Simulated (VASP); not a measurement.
# P (P6/mmm) in VASP: notebook

The runs below take P through single point, with BLYP.

All numbers are computed with VASP 6.6.1; they aren't measurements. Logs are shortened: lines on timing, memory, paths and dates and some standing lists are left out, and cuts for length are marked.

## Step 1: The cell of the first run

It takes space group P6/mmm (No. 191, hexagonal). Conventional cell: a = 4.610 Å, b = 4.610 Å, c = 2.482 Å, α = 90.00°, β = 90.00°, γ = 120.00°. Within 3.3 Å of P (site symmetry 6/mmm) lie 14 P at 2.48 to 2.94 Å. P (site symmetry -6m2) has 11 P at 2.48 to 2.94 Å within 3.3 Å.

This isn't the form of P at room conditions, which is orthorhombic.

## Step 2: Single point, BLYP (15.23 Å³/atom)

Input file INCAR:

```
SYSTEM = P
PREC = Accurate
ENCUT = 520
EDIFF = 1E-6
ISMEAR = -1
SIGMA = 0.1
LREAL = .FALSE.
LASPH = .TRUE.
NELM = 80
ALGO = Normal
ISIF = 2
LWAVE = .FALSE.
LCHARG = .FALSE.
GGA = B5
ALDAX = 1.0
AGGAX = 1.0
AGGAC = 1.0
ALDAC = 0.0
NBANDS = 14
```

Input file KPOINTS:

```
Automatic mesh
0
G
  9 9 14
  0 0 0
```

Input file POSCAR:

```
P
1.0
    4.6100449771      0.0000000000      0.0000000000
   -2.3050224886      3.9924160627      0.0000000000
    0.0000000000      0.0000000000      2.4817070208
P
3
Direct
    0.0000000000      1.0000000000      0.0000000000
    0.3333333333      0.6666666667      0.5000000000
    0.6666666667      0.3333333333      0.5000000000
```

Potentials or basis: VASP PAW PBE potentials, release 64 (P).

Command:

```console
cat potpaw_PBE.64/P/POTCAR > POTCAR
mpirun -np 1 vasp_std > vasp.out
```

OUTCAR:

```text
SYSTEM = P
   PREC = Accurate
   ENCUT = 520
   EDIFF = 1E-6
   ISMEAR = -1
   LREAL = .FALSE.
   LASPH = .TRUE.
   NELM = 80
   ISIF = 2
   GGA = B5

 ion  position               nearest neighbor table
   1  0.000  0.000  0.000-   2 2.94   3 2.94   2 2.94   3 2.94   2 2.94   2 2.94   3 2.94   3 2.94
                             3 2.94   3 2.94   2 2.94   2 2.94
   2  0.333  0.667  0.500-   3 2.66   3 2.66   3 2.66   1 2.94   1 2.94   1 2.94   1 2.94   1 2.94
                             1 2.94
   3  0.667  0.333  0.500-   2 2.66   2 2.66   2 2.66   1 2.94   1 2.94   1 2.94   1 2.94   1 2.94
                             1 2.94

  LATTYP: Found a hexagonal cell.
 ALAT       =     4.6100449771
 C/A-ratio  =     0.5383259888

  Lattice vectors:

 A1 = (   4.6100449771,   0.0000000000,   0.0000000000)
 A2 = (  -2.3050224886,   3.9924160627,   0.0000000000)
 A3 = (   0.0000000000,   0.0000000000,   2.4817070208)

Analysis of symmetry for initial positions (statically):
=====================================================================
 Subroutine PRICEL returns:
 Original cell was already a primitive cell.

 Routine SETGRP: Setting up the symmetry group for a
 hexagonal supercell.

 Subroutine GETGRP returns: Found 24 space group operations
 (whereof 24 operations were pure point group operations)
 out of a pool of 24 trial point group operations.

The static configuration has the point symmetry D_6h.

Analysis of symmetry for dynamics (positions and initial velocities):
=====================================================================
 Subroutine PRICEL returns:
 Original cell was already a primitive cell.

 Routine SETGRP: Setting up the symmetry group for a
 hexagonal supercell.

 Subroutine GETGRP returns: Found 24 space group operations
 (whereof 24 operations were pure point group operations)
 out of a pool of 24 trial point group operations.

The dynamic configuration has the point symmetry D_6h.

 Subroutine INISYM returns: Found 24 space group operations
 (whereof 24 operations are pure point group operations),
 and found     1 'primitive' translations

----------------------------------------------------------------------------------------

                                     Primitive cell

  volume of cell :      45.6764

  direct lattice vectors                    reciprocal lattice vectors
     4.610044977  0.000000000  0.000000000     0.216917623  0.125237448  0.000000000
    -2.305022489  3.992416063  0.000000000     0.000000000  0.250474896  0.000000000
     0.000000000  0.000000000  2.481707021     0.000000000  0.000000000  0.402948451

  length of vectors
     4.610044977  4.610044977  2.481707021     0.250474896  0.250474896  0.402948451

  position of ions in fractional coordinates (direct lattice)
     0.000000000  0.000000000  0.000000000
     0.333333333  0.666666667  0.500000000
     0.666666667  0.333333333  0.500000000

  ion indices of the primitive-cell ions
   primitive index   ion index
                 1           1
                 2           2
                 3           3

----------------------------------------------------------------------------------------

 KPOINTS: Automatic mesh

Automatic generation of k-mesh.
 Grid dimensions read from file:
 generate k-points for:    9    9   14

 Generating k-lattice:

  Cartesian coordinates                     Fractional coordinates (reciprocal lattice)
     0.024101958  0.013915272  0.000000000     0.111111111 -0.000000000  0.000000000
     0.000000000  0.027830544  0.000000000     0.000000000  0.111111111  0.000000000
     0.000000000  0.000000000  0.028782032     0.000000000  0.000000000  0.071428571

  Length of vectors
     0.027830544  0.027830544  0.028782032

  Shift w.r.t. Gamma in fractional coordinates (k-lattice)
     0.000000000  0.000000000  0.000000000

 Subroutine IBZKPT returns following result:
 ===========================================

 Found     96 irreducible k-points:

 Following reciprocal coordinates:
            Coordinates               Weight
  0.000000  0.000000  0.000000      1.000000
  0.111111 -0.000000  0.000000      6.000000
  0.222222 -0.000000  0.000000      6.000000
  0.333333 -0.000000  0.000000      6.000000
  0.444444 -0.000000  0.000000      6.000000
  0.111111  0.111111  0.000000      6.000000
[... 16 lines left out ...]
  0.333333  0.222222  0.071429     24.000000
  0.333333  0.333333  0.071429      4.000000
 [... further k-points ...]
   k-points           NKPTS =     96   k-points in BZ     NKDIM =     96   number of bands    NBANDS=     14
   number of dos      NEDOS =    301   number of ions     NIONS =      3
   total plane-waves  NPLWV =  23328
   dimension x,y,z NGX =    36 NGY =   36 NGZ =   18
   dimension x,y,z NGXF=    72 NGYF=   72 NGZF=   36
   ions per type =               3
   NGX,Y,Z   is equivalent  to a cutoff of  12.98, 12.98, 12.06 a.u.
   NGXF,Y,Z  is equivalent  to a cutoff of  25.96, 25.96, 24.12 a.u.
 SYSTEM =  P
   PREC   = accura    normal or accurate (medium, high low for compatibility)
   ISTART =      0    job   : 0-new  1-cont  2-samecut
   ICHARG =      2    charge: 1-file 2-atom 10-const
   ISPIN  =      1    spin polarized calculation?
   LNONCOLLINEAR =      F non collinear calculations
   LSORBIT =      F    spin-orbit coupling
   LASPH  =      T    aspherical Exc in radial PAW
   ENCUT  =  520.0 eV  38.22 Ry    6.18 a.u.   8.57  8.57  4.61*2*pi/ulx,y,z
   NELM   =     80;   NELMIN=  2; NELMDL= -5     # of ELM steps
   EDIFF  = 0.1E-05   stopping-criterion for ELM
   LREAL  =      F    real-space projection
   EDIFFG = 0.1E-04   stopping-criterion for IOM
   NSW    =      0    number of steps for IOM
   IBRION =     -1    ionic relax: 0-MD 1-quasi-New 2-CG
   NFREE  =      0    steps in history (QN), initial steepest desc. (CG)
   ISIF   =      2    stress and relaxation
   ISYM   =      2    0-nonsym 1-usesym 2-fastsym
   POTIM  = 0.5000    time-step for ionic-motion
   TEBEG  =    0.0;   TEEND  =   0.0 temperature during run
   PSTRESS=    0.0 pullay stress
   NELECT =      15.0000    total number of electrons
   NUPDOWN=      -1.0000    fix difference up-down
   EMIN   =  10.00;   EMAX   =-10.00  energy-range for DOS
   EFERMI =   0.00;   METHOD = LEGACY
   ISMEAR =    -1;   SIGMA  =   0.10  broadening in eV -4-tet -1-fermi 0-gaus
   EFERMI_NEDOS =   21; number of points for ismear=-14 and -15
   IALGO  =     38    algorithm
   IMIX   =      4    mixing-type and parameters
     AMIX     =   0.40;   BMIX     =  1.00
     AMIX_MAG =   1.60;   BMIX_MAG =  1.00
  volume/ion in A,a.u.               =      15.23       102.75
  Fermi-wavevector in a.u.,A,eV,Ry     =   1.129470  2.134389 17.356991  1.275703
  Thomas-Fermi vector in A             =   2.266164
   LORBIT       =      0    0 simple, 1 ext, 2 COOP (PROOUT), +10 PAW based schemes
   GGA     = B5    functional components
   LHFCALC =     F    Hartree Fock is set to
   AEXX    =    0.0000 exact exchange contribution
   IVDW    =     0    specifies the selected vdW correction
   LEPSILON=     F    determine dielectric tensor
   LRPA    =     F    only Hartree local field effects (RPA)
 non-spin polarized calculation
  energy-cutoff  :      520.00
  volume of cell :       45.68
 maximum number of plane-waves:      1275
 NGX is ok and might be reduce to    36

 number of electron      14.9999998 magnetization

 Free energy of the ion-electron system (eV)
  ---------------------------------------------------
  ext. energy  EPLUGINS =         0.00000000
  ---------------------------------------------------
  free energy    TOTEN  =       -10.99110730 eV

  energy without entropy =      -10.93936229  energy(sigma->0) =      -10.96523480

 E-fermi :   9.4477     XC(G=0): -10.5410

 val. band max:        9.4239223981   @ k =   0.2222   0.2222   0.5000
 cond. band min:       9.4482161319   @ k =   0.4444   0.1111   0.3571
 fundamental gap:      0.0242937338
 Fermi energy:         9.4477023548

 k-point     1 :       0.0000    0.0000    0.0000
  band No.  band energies     occupation
      1      -6.2666      2.00000
      2      -0.2459      2.00000
      3      -0.1963      2.00000
      4       4.0585      2.00000
      5       4.0585      2.00000
      6       4.2702      2.00000
      7       4.2702      2.00000
      8      14.2570      0.00000
      9      14.6748      0.00000
     10      14.6748      0.00000
     11      17.4512      0.00000
     12      17.8316      0.00000
     13      17.8766      0.00000
     14      20.0793      0.00000

 k-point     2 :       0.1111   -0.0000    0.0000
  band No.  band energies     occupation
      1      -6.1616      2.00000
      2      -0.5874      2.00000
      3      -0.4421      2.00000
      4       3.3390      2.00000
      5       3.7941      2.00000
      6       5.1837      2.00000
      7       5.4905      2.00000
      8      13.9013      0.00000
      9      14.3387      0.00000
     10      14.4118      0.00000
     11      17.5941      0.00000
     12      17.7235      0.00000
     13      17.7814      0.00000
     14      20.2339      0.00000

 k-point     3 :       0.2222   -0.0000    0.0000
  band No.  band energies     occupation
      1      -5.8478      2.00000
      2      -1.5435      2.00000
      3      -0.8211      2.00000
      4       2.7234      2.00000
      5       4.4040      2.00000
      6       6.3772      2.00000
      7       7.3021      2.00000
      8      12.2761      0.00000
      9      13.6042      0.00000
     10      14.5808      0.00000
     11      17.3494      0.00000
     12      17.6054      0.00000
     13      17.8097      0.00000
     14      20.3380      0.00000
[... 324 lines left out ...]
 k-point    23 :       0.3333    0.2222    0.0714
  band No.  band energies     occupation
      1      -4.1970      2.00000
      2      -3.3112      2.00000
      3      -2.4858      2.00000
      4       4.0561      2.00000
      5       5.6801      2.00000
      6       7.3627      2.00000
      7      10.9241      0.00000
      8      11.2960      0.00000
      9      12.1563      0.00000
     10      14.2585      0.00000
     11      14.9754      0.00000
     12      15.5257      0.00000
     13      16.8817      0.00000
     14      17.7721      0.00000

 k-point    24 :       0.3333    0.3333    0.0714
  band No.  band energies     occupation
      1      -3.4398      2.00000
      2      -3.4398      2.00000
      3      -3.3496      2.00000
      4       5.4348      2.00000
      5       5.7051      2.00000
      6       5.7051      2.00000
      7      11.7710      0.00000
      8      11.7710      0.00000
      9      12.2534      0.00000
     10      14.8684      0.00000
     11      14.9076      0.00000
     12      14.9076      0.00000
     13      16.8461      0.00000
     14      16.9931      0.00000

 [... further k-points ...]
[... 5 lines left out ...]
  --------------------------------------------------------------------------------------
  -------------------------------------------------------------------------------------
  Total        1.8255171      1.8255171      1.9946445     -0.0000000      0.0000000      0.0000000
  in kB       64.0331733     64.0331733     69.9656090     -0.0000000      0.0000000      0.0000000
  external PRESSURE =      66.0106519 kB  Pullay stress =       0.0000000 kB

 VOLUME and BASIS-vectors are now :
 -----------------------------------------------------------------------------
  energy-cutoff  :      520.00
  volume of cell :       45.68
      direct lattice vectors                 reciprocal lattice vectors
     4.610044977  0.000000000  0.000000000     0.216917623  0.125237448  0.000000000
    -2.305022489  3.992416063  0.000000000     0.000000000  0.250474896  0.000000000
     0.000000000  0.000000000  2.481707021     0.000000000  0.000000000  0.402948451

 POSITION                                       TOTAL-FORCE (eV/Angst)
 -----------------------------------------------------------------------------------
      0.00000      0.00000      0.00000        -0.000000      0.000000      0.000000
     -0.00000      2.66161      1.24085         0.000000     -0.000000      0.000000
      2.30502      1.33081      1.24085        -0.000000      0.000000      0.000000
 -----------------------------------------------------------------------------------
    total drift:                                0.000000     -0.000000     -0.000000

  FREE ENERGIE OF THE ION-ELECTRON SYSTEM (eV)
  ---------------------------------------------------
  free  energy   TOTEN  =       -10.9911072986 eV

  energy  without entropy=      -10.9393622934  energy(sigma->0) =      -10.96523480
```

Run time: 22 s. Hardware: 1 thread of Intel Xeon 8481C, shared host; peak memory 0.18 GiB.

What came out:

```yaml
Free_energy: -10.9911 eV
Pressure: 6.6 GPa
Band_gap_on_the_k_mesh: zero (an odd number of electrons rules out a gap without spin polarisation)
```

Caveat: the cell stands under pressure; the PAW data sets were made with another functional, which shifts forces and pressure a little; an odd number of electrons without spin polarisation forces a metal; a magnetic or distorted state may lie lower.

## Step 3: Single point, BLYP (14.56 Å³/atom)

This run uses another cell than the first one, of 14.56 Å³/atom.

Input file INCAR:

```
PREC = Accurate
ENCUT = 520
EDIFF = 1E-6
ISMEAR = -1
SIGMA = 0.1
LREAL = F
LASPH = T
NELM = 100
ALGO = Normal
ISIF = 2
LWAVE = F
LCHARG = F
GGA = B5
ALDAX = 1.0
AGGAX = 1.0
AGGAC = 1.0
ALDAC = 0.0
NBANDS = 14
```

Input file KPOINTS:

```
regular mesh
0
Gamma
  9 9 14
```

Input file POSCAR:

```
P
1.0
    4.5422403486      0.0000000000      0.0000000000
   -2.2711201743      3.9336955320      0.0000000000
    0.0000000000      0.0000000000      2.4452060271
P
3
Direct
    0.0000000000      1.0000000000      0.0000000000
    0.3333333333      0.6666666667      0.5000000000
    0.6666666667      0.3333333333      0.5000000000
```

Potentials or basis: VASP PAW PBE potentials, release 64 (P).

Command:

```console
cat potpaw_PBE.64/P/POTCAR > POTCAR
mpirun -np 1 vasp_std > vasp.out
```

OUTCAR:

```text
PREC = Accurate
   ENCUT = 520
   EDIFF = 1E-6
   ISMEAR = -1
   LREAL = F
   LASPH = T
   NELM = 100
   ISIF = 2
   GGA = B5

 ion  position               nearest neighbor table
   1  0.000  0.000  0.000-   2 2.89   3 2.89   2 2.89   3 2.89   3 2.89   3 2.89   2 2.89   2 2.89
                             3 2.89   3 2.89   2 2.89   2 2.89
   2  0.333  0.667  0.500-   3 2.62   3 2.62   3 2.62   1 2.89   1 2.89   1 2.89   1 2.89   1 2.89
                             1 2.89
   3  0.667  0.333  0.500-   2 2.62   2 2.62   2 2.62   1 2.89   1 2.89   1 2.89   1 2.89   1 2.89
                             1 2.89
[... 607 lines left out ...]
  Direction    XX          YY          ZZ          XY          YZ          ZX
  --------------------------------------------------------------------------------------
  -------------------------------------------------------------------------------------
  Total        2.9074615      2.9074615      3.2669044     -0.0000000      0.0000000     -0.0000000
  in kB      106.6198922    106.6198922    119.8010700     -0.0000000      0.0000000     -0.0000000
  external PRESSURE =     111.0136181 kB  Pullay stress =       0.0000000 kB

 VOLUME and BASIS-vectors are now :
 -----------------------------------------------------------------------------
  energy-cutoff  :      520.00
  volume of cell :       43.69
      direct lattice vectors                 reciprocal lattice vectors
     4.542240349  0.000000000  0.000000000     0.220155677  0.127106940  0.000000000
    -2.271120174  3.933695532  0.000000000     0.000000000  0.254213879  0.000000000
     0.000000000  0.000000000  2.445206027     0.000000000  0.000000000  0.408963494

 POSITION                                       TOTAL-FORCE (eV/Angst)
 -----------------------------------------------------------------------------------
      0.00000      0.00000      0.00000        -0.000000      0.000000      0.000000
     -0.00000      2.62246      1.22260         0.000000      0.000000      0.000000
      2.27112      1.31123      1.22260        -0.000000      0.000000      0.000000
 -----------------------------------------------------------------------------------
    total drift:                                0.000000     -0.000000     -0.000000

  FREE ENERGIE OF THE ION-ELECTRON SYSTEM (eV)
  ---------------------------------------------------
  free  energy   TOTEN  =       -10.8819614351 eV

  energy  without entropy=      -10.8323944306  energy(sigma->0) =      -10.85717793
```

It took 22 s on 1 thread of Intel Xeon 8481C, shared host; peak memory 0.18 GiB.

Results:

| Quantity | Value |
| --- | --- |
| Free energy | -10.8820 eV |
| Pressure | 11.1 GPa |
| Band gap on the k mesh | zero (an odd number of electrons rules out a gap without spin polarisation) |

Stress tensor (GPa, compression positive):
```
10.66  0.00  0.00
 0.00 10.66  0.00
 0.00  0.00 11.98
```

Levels at points of the mesh, in eV from the Fermi level:
| k point | band 5 | band 6 | band 7 | band 8 | band 9 | band 10 |
| --- | --- | --- | --- | --- | --- | --- |
| (0.00, 0.00, 0.00) | -5.68 | -5.47 | -5.47 | 5.05 | 5.56 | 5.56 |
| (0.00, 0.00, 0.50) | -3.91 | -3.73 | -2.13 | -2.13 | -0.37 | -0.37 |

Caveat: the cell stands under pressure; the PAW data sets were made with another functional, which shifts forces and pressure a little; an odd number of electrons without spin polarisation forces a metal; a magnetic or distorted state may lie lower.

## Step 4: Single point, BLYP (17.21 Å³/atom)

This run uses another cell than the first one, of 17.21 Å³/atom.

Input file INCAR:

```
SYSTEM = P
AGGAC = 1.0
AGGAX = 1.0
ALDAC = 0.0
ALDAX = 1.0
ALGO = Normal
EDIFF = 1E-6
ENCUT = 520
GGA = B5
ISIF = 2
ISMEAR = -1
LASPH = .True.
LCHARG = .True.
LELF = .True.
LREAL = .False.
LVHAR = .True.
LWAVE = .False.
NBANDS = 14
NELM = 60
PREC = Accurate
SIGMA = 0.1
```

Input file KPOINTS:

```
k-points
0
Gamma
  9 9 14
  0 0 0
```

Input file POSCAR:

```
P
1.0
    4.8023484279      0.0000000000      0.0000000000
   -2.4011742140      4.1589557364      0.0000000000
    0.0000000000      0.0000000000      2.5852289661
P
3
Direct
    0.0000000000      1.0000000000      0.0000000000
    0.3333333333      0.6666666667      0.5000000000
    0.6666666667      0.3333333333      0.5000000000
```

Command:

```console
cat potpaw_PBE.64/P/POTCAR > POTCAR
mpirun -np 1 vasp_std > vasp.out
```

It took 33 s on 1 thread of Intel Xeon 8481C, shared host; peak memory 0.19 GiB.

Results (log left out):

| Item | Value |
| --- | --- |
| Free energy | -11.0513 eV |
| Pressure | -2.5 GPa |
| Band gap on the k mesh | zero (an odd number of electrons rules out a gap without spin polarisation) |

Stress tensor (GPa, compression positive):
```
-2.18  0.00  0.00
 0.00 -2.18  0.00
 0.00  0.00 -3.07
```

Levels at points of the mesh, in eV from the Fermi level:
| k point | band 5 | band 6 | band 7 | band 8 | band 9 | band 10 | band 11 | band 12 |
| --- | --- | --- | --- | --- | --- | --- | --- | --- |
| (0.00, 0.00, 0.00) | -4.65 | -4.45 | -4.45 | 4.19 | 4.40 | 4.40 | 7.11 | 7.15 |
| (0.00, 0.00, 0.50) | -3.65 | -3.22 | -1.75 | -1.75 | -0.17 | -0.17 | 0.82 | 0.82 |

Caveat: the PAW data sets were made with another functional, which shifts forces and pressure a little; an odd number of electrons without spin polarisation forces a metal; a magnetic or distorted state may lie lower.

## Step 5: Summary

| cell | gap on the mesh (eV) | pressure (GPa) |
| --- | --- | --- |
| a = 4.610, b = 4.610, c = 2.482 Å, angles 90.0, 90.0, 120.0°, 3 atoms | none | 6.6 |
| a = 4.542, b = 4.542, c = 2.445 Å, angles 90.0, 90.0, 120.0°, 3 atoms | none | 11.1 |
| a = 4.802, b = 4.802, c = 2.585 Å, angles 90.0, 90.0, 120.0°, 3 atoms | none | -2.5 |

Alike in all rows: task single point; level BLYP; potentials or basis VASP PAW PBE potentials, release 64 (P); no spin polarisation; k mesh 9 × 9 × 14; cutoff (eV) 520; smearing fermi-dirac 0.1 eV.

Caveats: the PAW data sets were made with another functional, which shifts forces and pressure a little; an odd number of electrons without spin polarisation forces a metal; a magnetic or distorted state may lie lower; the cell stands under pressure (at least some runs).

Total energies depend on the potentials used, so only differences within one code and one set of settings carry meaning.

The gap in the log of VASP goes by the Fermi energy; the results here count the filled bands.